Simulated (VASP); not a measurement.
# GaN (F-43m) in VASP: further runs

Runs on GaN. Level: r2SCAN. Tasks: single point.

All numbers are computed with VASP 6.6.1; they aren't measurements. Logs are shortened: lines on timing, memory, paths and dates and some standing lists are left out, and cuts for length are marked.

### Step 1. The cell of the first run

The structure is cubic, space group F-43m (No. 216). The conventional cell has a = 4.513 Å, b = 4.513 Å, c = 4.513 Å, α = 90.00°, β = 90.00°, γ = 90.00°. Within 2.6 Å of Ga (site symmetry -43m) lie 4 N at 1.95 Å. Within 2.6 Å of N (site symmetry -43m) lie 4 Ga at 1.95 Å.

### Step 2. Single point, r2SCAN

The input, POSCAR:

```
GaN
1.0
    2.2566868419      2.2566868419      0.0000000000
   -2.2566868419      2.2566868419      0.0000000000
    0.0000000000      2.2566868419      2.2566868419
Ga N
1 1
Direct
    0.0000000000      0.0000000000      0.0000000000
    0.2500000000      0.7500000000      0.5000000000
```

The input, INCAR.step1:

```
SYSTEM = GaN
ALGO = Normal
EDIFF = 1E-5
ENCUT = 1460
GGA = PE
GGA_COMPAT = .False.
ISMEAR = 0
LASPH = .True.
LCHARG = .False.
LREAL = .False.
LWAVE = .True.
NBANDS = 16
NELM = 120
PREC = Accurate
SIGMA = 0.01
```

The input, INCAR.step2:

```
SYSTEM = GaN
ALGO = Normal
EDIFF = 1E-6
ENCUT = 1460
GGA_COMPAT = .False.
ISIF = 2
ISMEAR = 0
ISTART = 1
LASPH = .True.
LCHARG = .False.
LMIXTAU = .True.
LREAL = .False.
LWAVE = .False.
METAGGA = R2SCAN
NBANDS = 16
NELM = 120
PREC = Accurate
SIGMA = 0.01
```

The input, KPOINTS:

```
k-points
0
Gamma
  10 10 10
  0 0 0
```

Potentials or basis: VASP PAW PBE potentials, release 64 (Ga_d, N_h).

Launch:

```bash
$ cat potpaw_PBE.64/Ga_d/POTCAR potpaw_PBE.64/N_h/POTCAR > POTCAR
$ cp INCAR.step1 INCAR
$ mpirun -np 1 vasp_std > vasp.out
$ cp INCAR.step2 INCAR
$ mpirun -np 1 vasp_std > vasp.out
```

OUTCAR:

```text
SYSTEM = GaN
   EDIFF = 1E-6
   ENCUT = 1460
   ISIF = 2
   ISMEAR = 0
   ISTART = 1
   LASPH = .True.
   LREAL = .False.
   METAGGA = R2SCAN
   NELM = 120
   PREC = Accurate

 ion  position               nearest neighbor table
   1  0.000  0.000  0.000-   2 1.95   2 1.95   2 1.95   2 1.95
   2  0.250  0.750  0.500-   1 1.95   1 1.95   1 1.95   1 1.95

  LATTYP: Found a face centered cubic cell.
 ALAT       =     4.5133736838

  Lattice vectors:

 A1 = (   0.0000000000,   2.2566868419,   2.2566868419)
 A2 = (   2.2566868419,   0.0000000000,   2.2566868419)
 A3 = (   2.2566868419,   2.2566868419,   0.0000000000)

Analysis of symmetry for initial positions (statically):
=====================================================================
 Subroutine PRICEL returns:
 Original cell was already a primitive cell.

 Routine SETGRP: Setting up the symmetry group for a
 face centered cubic supercell.

 Subroutine GETGRP returns: Found 24 space group operations
 (whereof 24 operations were pure point group operations)
 out of a pool of 48 trial point group operations.

The static configuration has the point symmetry T_d .

Analysis of symmetry for dynamics (positions and initial velocities):
=====================================================================
 Subroutine PRICEL returns:
 Original cell was already a primitive cell.

 Routine SETGRP: Setting up the symmetry group for a
 face centered cubic supercell.

 Subroutine GETGRP returns: Found 24 space group operations
 (whereof 24 operations were pure point group operations)
 out of a pool of 48 trial point group operations.

The dynamic configuration has the point symmetry T_d .

 Subroutine INISYM returns: Found 24 space group operations
 (whereof 24 operations are pure point group operations),
 and found     1 'primitive' translations

----------------------------------------------------------------------------------------

                                     Primitive cell

  volume of cell :      22.9850

  direct lattice vectors                    reciprocal lattice vectors
     2.256686842  2.256686842  0.000000000     0.221563750  0.221563750 -0.221563750
    -2.256686842  2.256686842  0.000000000    -0.221563750  0.221563750 -0.221563750
     0.000000000  2.256686842  2.256686842     0.000000000  0.000000000  0.443127501

  length of vectors
     3.191437138  3.191437138  3.191437138     0.383759673  0.383759673  0.443127501

  position of ions in fractional coordinates (direct lattice)
     0.000000000  0.000000000  0.000000000
     0.250000000  0.750000000  0.500000000

  ion indices of the primitive-cell ions
   primitive index   ion index
                 1           1
                 2           2

----------------------------------------------------------------------------------------

 KPOINTS: k-points

Automatic generation of k-mesh.
 Grid dimensions read from file:
 generate k-points for:   10   10   10

 Generating k-lattice:

  Cartesian coordinates                     Fractional coordinates (reciprocal lattice)
     0.022156375  0.022156375 -0.022156375     0.100000000  0.000000000  0.000000000
    -0.022156375  0.022156375 -0.022156375     0.000000000  0.100000000  0.000000000
     0.000000000  0.000000000  0.044312750     0.000000000  0.000000000  0.100000000

  Length of vectors
     0.038375967  0.038375967  0.044312750

  Shift w.r.t. Gamma in fractional coordinates (k-lattice)
     0.000000000  0.000000000  0.000000000

 Subroutine IBZKPT returns following result:
 ===========================================

 Found     47 irreducible k-points:

 Following reciprocal coordinates:
            Coordinates               Weight
  0.000000  0.000000  0.000000      1.000000
  0.100000  0.000000  0.000000      8.000000
  0.200000  0.000000  0.000000      8.000000
  0.300000  0.000000  0.000000      8.000000
  0.400000  0.000000  0.000000      8.000000
  0.500000  0.000000  0.000000      4.000000
[... 16 lines left out ...]
  0.300000  0.300000  0.000000     12.000000
  0.400000  0.300000  0.000000     24.000000
 [... further k-points ...]
   k-points           NKPTS =     47   k-points in BZ     NKDIM =     47   number of bands    NBANDS=     16
   number of dos      NEDOS =    301   number of ions     NIONS =      2
   total plane-waves  NPLWV =  64000
   dimension x,y,z NGX =    40 NGY =   40 NGZ =   40
   dimension x,y,z NGXF=    80 NGYF=   80 NGZF=   80
   ions per type =               1   1
   NGX,Y,Z   is equivalent  to a cutoff of  20.84, 20.84, 20.84 a.u.
   NGXF,Y,Z  is equivalent  to a cutoff of  41.67, 41.67, 41.67 a.u.
 SYSTEM =  GaN
   PREC   = accura    normal or accurate (medium, high low for compatibility)
   ISTART =      1    job   : 0-new  1-cont  2-samecut
   ICHARG =      0    charge: 1-file 2-atom 10-const
   ISPIN  =      1    spin polarized calculation?
   LNONCOLLINEAR =      F non collinear calculations
   LSORBIT =      F    spin-orbit coupling
[... 26 lines left out ...]
  Thomas-Fermi vector in A             =   2.619365
   LORBIT       =      0    0 simple, 1 ext, 2 COOP (PROOUT), +10 PAW based schemes
   METAGGA = R2SCAN    functional components
   LHFCALC =     F    Hartree Fock is set to
   AEXX    =    0.0000 exact exchange contribution
   IVDW    =     0    specifies the selected vdW correction
   LEPSILON=     F    determine dielectric tensor
   LRPA    =     F    only Hartree local field effects (RPA)
 non-spin polarized calculation
 Gauss-broadening in eV      SIGMA  =   0.01
  energy-cutoff  :     1460.00
  volume of cell :       22.98
 maximum number of plane-waves:      2934
   NGX = 19   NGY = 19   NGZ = 19

 number of electron      17.9999999 magnetization

 Free energy of the ion-electron system (eV)
  ---------------------------------------------------
  ext. energy  EPLUGINS =         0.00000000
  ---------------------------------------------------
  free energy    TOTEN  =       -21.90035834 eV

  energy without entropy =      -21.90035834  energy(sigma->0) =      -21.90035834

 E-fermi :   5.3101     XC(G=0): -12.6020

 val. band max:        5.2649442460   @ k =   0.0000   0.0000   0.0000
 cond. band min:       7.3541326442   @ k =   0.0000   0.0000   0.0000
 fundamental gap:      2.0891883982
 Fermi energy:         5.3100669738

 k-point     1 :       0.0000    0.0000    0.0000
  band No.  band energies     occupation
      1     -11.4306      2.00000
      2      -8.5638      2.00000
      3      -8.5638      2.00000
      4      -8.5638      2.00000
      5      -8.2173      2.00000
      6      -8.2173      2.00000
[... 8 lines left out ...]
     15      24.9585      0.00000
     16      24.9585      0.00000

 k-point     2 :       0.1000    0.0000    0.0000
  band No.  band energies     occupation
      1     -11.3210      2.00000
      2      -8.5497      2.00000
      3      -8.5497      2.00000
      4      -8.5230      2.00000
      5      -8.2185      2.00000
      6      -8.2185      2.00000
[... 8 lines left out ...]
     15      23.5433      0.00000
     16      23.6430      0.00000

 k-point     3 :       0.2000    0.0000    0.0000
  band No.  band energies     occupation
      1     -11.0412      2.00000
      2      -8.5168      2.00000
      3      -8.5168      2.00000
      4      -8.3606      2.00000
      5      -8.2173      2.00000
      6      -8.2173      2.00000
[... 8 lines left out ...]
     15      22.7563      0.00000
     16      22.7563      0.00000

 k-point     4 :       0.3000    0.0000    0.0000
  band No.  band energies     occupation
      1     -10.7296      2.00000
      2      -8.4861      2.00000
      3      -8.4861      2.00000
      4      -8.2046      2.00000
      5      -8.2046      2.00000
      6      -7.9841      2.00000
[... 8 lines left out ...]
     15      23.3014      0.00000
     16      23.3015      0.00000
[... 324 lines left out ...]
 k-point    22 :      -0.2000    0.2000    0.0000
  band No.  band energies     occupation
      1     -10.9196      2.00000
      2      -8.4645      2.00000
      3      -8.4645      2.00000
      4      -8.4055      2.00000
      5      -8.2034      2.00000
      6      -8.1903      2.00000
[... 8 lines left out ...]
     15      26.8470      0.00000
     16      27.7305      0.00000

 k-point    23 :       0.3000    0.3000    0.0000
  band No.  band energies     occupation
      1     -10.3461      2.00000
      2      -8.4446      2.00000
      3      -8.3629      2.00000
      4      -8.2450      2.00000
      5      -8.2139      2.00000
      6      -6.8395      2.00000
[... 8 lines left out ...]
     15      23.8364      0.00000
     16      28.7525      0.00000

 k-point    24 :       0.4000    0.3000    0.0000
  band No.  band energies     occupation
      1     -10.3014      2.00000
      2      -8.4339      2.00000
      3      -8.3298      2.00000
      4      -8.2737      2.00000
      5      -8.1851      2.00000
      6      -6.6275      2.00000
[... 8 lines left out ...]
     15      25.9079      0.00000
     16      28.9648      0.00000

 [... further k-points ...]

------------------------ aborting loop because EDIFF is reached ----------------------------------------

  FORCE on cell =-STRESS in cart. coord.  units (eV):
  Direction    XX          YY          ZZ          XY          YZ          ZX
  --------------------------------------------------------------------------------------
  -------------------------------------------------------------------------------------
  Total       -0.1484013     -0.1484013     -0.1484013     -0.0000000     -0.0000000      0.0000000
  in kB      -10.3443820    -10.3443820    -10.3443820     -0.0000000     -0.0000000      0.0000000
  external PRESSURE =     -10.3443820 kB  Pullay stress =       0.0000000 kB

 VOLUME and BASIS-vectors are now :
 -----------------------------------------------------------------------------
  energy-cutoff  :     1460.00
  volume of cell :       22.98
      direct lattice vectors                 reciprocal lattice vectors
     2.256686842  2.256686842  0.000000000     0.221563750  0.221563750 -0.221563750
    -2.256686842  2.256686842  0.000000000    -0.221563750  0.221563750 -0.221563750
     0.000000000  2.256686842  2.256686842     0.000000000  0.000000000  0.443127501

 POSITION                                       TOTAL-FORCE (eV/Angst)
 -----------------------------------------------------------------------------------
      0.00000      0.00000      0.00000         0.000000     -0.000000      0.000000
     -1.12834      3.38503      1.12834        -0.000000      0.000000      0.000000
 -----------------------------------------------------------------------------------
    total drift:                                0.000000     -0.000000      0.000000

  FREE ENERGIE OF THE ION-ELECTRON SYSTEM (eV)
  ---------------------------------------------------
  free  energy   TOTEN  =       -21.9003583385 eV

  energy  without entropy=      -21.9003583385  energy(sigma->0) =      -21.90035834
```

Wall time 3.9 min (1 thread of Intel Xeon Platinum 8488C (Sapphire Rapids), shared host); peak memory 0.32 GiB.

Results:

| Property | Result |
| --- | --- |
| Free energy | -21.9004 eV |
| Pressure | -1.0 GPa |
| Band gap on the k mesh | 2.09 eV |

Caveat: the PAW data sets were made with another functional, which shifts forces and pressure a little.

### Step 3. Single point, r2SCAN

POSCAR is that of step 2.

The input, INCAR.step1:

```
ALGO     = Normal         # electronic algorithm
EDIFF    = 1E-5           # SCF threshold, eV
ENCUT    = 1460           # plane-wave cutoff, eV
GGA      = PE             # functional
GGA_COMPAT= F            
ISMEAR   = 0              # smearing method
LASPH    = T              # aspherical terms in the spheres
LCHARG   = F              # write CHGCAR
LREAL    = F              # projectors in reciprocal space
LWAVE    = T              # write WAVECAR
NBANDS   = 16             # bands
NELM     = 120            # most SCF steps
PREC     = Accurate       # precision mode
SIGMA    = 0.01           # smearing width, eV
```

The input, INCAR.step2:

```
ALGO     = Normal         # electronic algorithm
EDIFF    = 1E-6           # SCF threshold, eV
ENCUT    = 1460           # plane-wave cutoff, eV
GGA_COMPAT= F            
ISIF     = 2              # what is computed and relaxed
ISMEAR   = 0              # smearing method
ISTART   = 1            
LASPH    = T              # aspherical terms in the spheres
LCHARG   = F              # write CHGCAR
LMIXTAU  = T            
LREAL    = F              # projectors in reciprocal space
LWAVE    = F              # write WAVECAR
METAGGA  = R2SCAN         # meta-GGA
NBANDS   = 16             # bands
NELM     = 120            # most SCF steps
PREC     = Accurate       # precision mode
SIGMA    = 0.01           # smearing width, eV
```

The input, KPOINTS:

```
k-points
0
Gamma
  10 10 10
```

Potentials or basis: VASP PAW PBE potentials, release 64 (Ga_d, N_h).

Launch:

```bash
$ cat potpaw_PBE.64/Ga_d/POTCAR potpaw_PBE.64/N_h/POTCAR > POTCAR
$ cp INCAR.step1 INCAR
$ mpirun -np 1 vasp_std > vasp.out
$ cp INCAR.step2 INCAR
$ mpirun -np 1 vasp_std > vasp.out
```

Wall time 1.8 min (1 thread of Intel Xeon 6975P-C (Granite Rapids), shared host); peak memory 0.32 GiB.

The run converged. Its results:

- Free energy: -21.9004 eV
- Pressure: -1.0 GPa
- Band gap on the k mesh: 2.09 eV

Levels at points of the mesh, in eV from the valence-band top:
```
           k point  band 7  band 8  band 9  band 10  band 11  band 12
(0.00, 0.00, 0.00)    0.00    0.00    0.00     2.09    10.98    10.98
(0.50, 0.00, 0.00)   -7.13   -0.99   -0.99     5.13     9.42    10.98
(0.50, 0.50, 0.00)   -6.20   -2.77   -2.77     3.77     7.22    12.54
```

Caveat: the PAW data sets were made with another functional, which shifts forces and pressure a little.

### Step 4. Single point, r2SCAN

This run uses another cell than the first one, of 10.65 Å³/atom.

The input, POSCAR:

```
GaN
1.0
    2.1998834605      2.1998834605      0.0000000000
   -2.1998834605      2.1998834605      0.0000000000
    0.0000000000      2.1998834605      2.1998834605
Ga N
1 1
Direct
    0.0000000000      0.0000000000      0.0000000000
    0.2500000000      0.7500000000      0.5000000000
```

The input, INCAR.step1:

```
PREC     = Accurate       # precision mode
ENCUT    = 1460           # plane-wave cutoff, eV
ISMEAR   = 0              # smearing method
SIGMA    = 0.01           # smearing width, eV
LREAL    = False          # projectors in reciprocal space
LASPH    = True           # aspherical terms in the spheres
NELM     = 120            # most SCF steps
NBANDS   = 16             # bands
GGA      = PE             # functional
ALGO     = Normal         # electronic algorithm
EDIFF    = 1E-5           # SCF threshold, eV
LWAVE    = True           # write WAVECAR
LCHARG   = False          # write CHGCAR
GGA_COMPAT= False
```

The input, INCAR.step2:

```
PREC     = Accurate       # precision mode
ENCUT    = 1460           # plane-wave cutoff, eV
EDIFF    = 1E-6           # SCF threshold, eV
ISMEAR   = 0              # smearing method
SIGMA    = 0.01           # smearing width, eV
LREAL    = False          # projectors in reciprocal space
LASPH    = True           # aspherical terms in the spheres
NELM     = 120            # most SCF steps
ALGO     = Normal         # electronic algorithm
ISIF     = 2              # what is computed and relaxed
LWAVE    = False          # write WAVECAR
LCHARG   = False          # write CHGCAR
METAGGA  = R2SCAN         # meta-GGA
LMIXTAU  = True         
NBANDS   = 16             # bands
ISTART   = 1            
GGA_COMPAT= False
```

The input, KPOINTS:

```
regular mesh
0
Gamma
  10 10 10
```

Launch:

```bash
$ cat potpaw_PBE.64/Ga_d/POTCAR potpaw_PBE.64/N_h/POTCAR > POTCAR
$ cp INCAR.step1 INCAR
$ mpirun -np 1 vasp_std > vasp.out
$ cp INCAR.step2 INCAR
$ mpirun -np 1 vasp_std > vasp.out
```

It took 2 min on 1 thread of Intel Xeon 6975P-C (Granite Rapids), shared host; peak memory 0.31 GiB.

It converged, with:

```yaml
Free_energy: -21.8247 eV
Pressure: 16.1 GPa
Band_gap_on_the_k_mesh: 2.60 eV
```

Levels at points of the mesh, in eV from the valence-band top:
```
           k point  band 6  band 7  band 8  band 9  band 10  band 11  band 12  band 13
(0.00, 0.00, 0.00)  -13.47    0.00    0.00    0.00     2.60    11.48    11.48    11.48
(0.50, 0.00, 0.00)  -12.33   -7.66   -1.09   -1.09     5.68     9.82    11.39    11.39
(0.50, 0.50, 0.00)  -11.96   -6.53   -3.05   -3.05     3.80     7.68    13.16    15.76
```

Caveat: the cell stands under pressure; the PAW data sets were made with another functional, which shifts forces and pressure a little.

### Step 5. Single point, r2SCAN

This run uses another cell than the first one, of 11.26 Å³/atom.

The input, POSCAR:

```
GaN
1.0
    2.2414625340      2.2414625340      0.0000000000
   -2.2414625340      2.2414625340      0.0000000000
    0.0000000000      2.2414625340      2.2414625340
Ga N
1 1
Direct
    0.0000000000      0.0000000000      0.0000000000
    0.2500000000      0.7500000000      0.5000000000
```

The input, INCAR.step1:

```
  PREC = Accurate
  ENCUT = 1460
  ISMEAR = 0
  SIGMA = 0.01
  LREAL = False
  LASPH = True
  NELM = 120
  NBANDS = 16
  GGA = PE
  ALGO = Normal
  EDIFF = 1E-5
  LWAVE = True
  LCHARG = False
  GGA_COMPAT = False
```

The input, INCAR.step2:

```
  PREC = Accurate
  ENCUT = 1460
  EDIFF = 1E-6
  ISMEAR = 0
  SIGMA = 0.01
  LREAL = False
  LASPH = True
  NELM = 120
  ALGO = Normal
  ISIF = 2
  LWAVE = False
  LCHARG = False
  METAGGA = R2SCAN
  LMIXTAU = True
  NBANDS = 16
  ISTART = 1
  GGA_COMPAT = False
```

The input, KPOINTS:

```
Automatic mesh
0
Gamma
  10 10 10
```

Launch:

```bash
$ cat potpaw_PBE.64/Ga_d/POTCAR potpaw_PBE.64/N_h/POTCAR > POTCAR
$ cp INCAR.step1 INCAR
$ mpirun -np 1 vasp_std > vasp.out
$ cp INCAR.step2 INCAR
$ mpirun -np 1 vasp_std > vasp.out
```

Run time: 3.6 min. Hardware: 1 thread of Intel Xeon Platinum 8375C at 2.90GHz (Ice Lake), shared host; peak memory 0.31 GiB.

The run converged. Its results:

```
Free energy            : -21.8972 eV
Pressure               : 3.0 GPa
Band gap on the k mesh : 2.22 eV
```

Levels at points of the mesh, in eV from the valence-band top:
| k point | band 5 | band 6 | band 7 | band 8 | band 9 | band 10 | band 11 | band 12 | band 13 | band 14 |
| --- | --- | --- | --- | --- | --- | --- | --- | --- | --- | --- |
| (0.00, 0.00, 0.00) | -13.48 | -13.48 | 0.00 | 0.00 | 0.00 | 2.22 | 11.11 | 11.11 | 11.11 | 18.78 |
| (0.50, 0.00, 0.00) | -13.43 | -12.35 | -7.26 | -1.02 | -1.02 | 5.28 | 9.53 | 11.09 | 11.09 | 16.65 |
| (0.50, 0.50, 0.00) | -13.39 | -11.97 | -6.28 | -2.84 | -2.84 | 3.77 | 7.34 | 12.70 | 15.12 | 15.12 |

Caveat: the cell stands under pressure; the PAW data sets were made with another functional, which shifts forces and pressure a little.

### Step 6. Overview

| cell | gap on the mesh (eV) | pressure (GPa) |
| --- | --- | --- |
| a = 3.191 Å, angles 60.0, 60.0, 90.0°, 2 atoms | 2.09 | -1.0 |
| a = 3.111 Å, angles 60.0, 60.0, 90.0°, 2 atoms | 2.60 | 16.1 |
| a = 3.170 Å, angles 60.0, 60.0, 90.0°, 2 atoms | 2.22 | 3.0 |

Alike in all rows: task single point; level r2SCAN; potentials or basis VASP PAW PBE potentials, release 64 (Ga_d, N_h); no spin polarisation; k mesh 10 × 10 × 10; cutoff (eV) 1460; smearing gaussian 0.01 eV.

Caveats: the PAW data sets were made with another functional, which shifts forces and pressure a little; the cell stands under pressure (at least some runs).

Absolute energies hang on the potentials; compare differences alone.
